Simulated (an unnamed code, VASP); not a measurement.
One calculation of BN, two programs

```xyz
2
Lattice="0.0000 1.7899 1.7899 1.7899 0.0000 1.7899 1.7899 1.7899 0.0000" Properties=species:S:1:pos:R:3 pbc="T T T"
B     0.0000    0.0000    0.0000
N     0.8950    0.8950    0.8950
```

Alike in both runs: functional LDA; k mesh 12 × 12 × 12; occupations gaussian, width 0.02 eV; no spin polarisation.

The unnamed code relaxed the structure, and its values are those at the end. VASP's run is a single point on that final structure, the one shown.

|  | VASP | unnamed code |
| --- | --- | --- |
| version | VASP 6.6.1 | unnamed code |
| potentials or method | VASP PAW LDA potentials, release 64 (B, N), cutoff 600 eV | scalar-relativistic, plane waves, PAW |
| valence electrons in the cell | 8 | 8 |

|  | VASP | unnamed code | unnamed code less VASP |
| --- | --- | --- | --- |
| gap on the k mesh at the Fermi level (eV) | 4.38 | 4.39 | +0.011 |
| least direct gap on the mesh (eV) | 8.82 | 8.83 | +0.006 |
| pressure (GPa) | 1.0 | 0.0 | -1.01 |

LDA's correlation is that of Perdew and Zunger in VASP and of Perdew and Wang (1992) in the unnamed code.

Time and hardware:

- unnamed code: 1.1 s of wall time on 4 threads of an Arm Neoverse V1, started by `dft run input.yaml --threads 4 --pin off --max-ram 10240MiB --backend cpu --events-out ev --progress --plain --runs-dir out`.

Each time is that of a single run on a shared host, so it is rough. The unnamed code's time covers its whole relaxation, of 2 steps. The unnamed code was a development build.
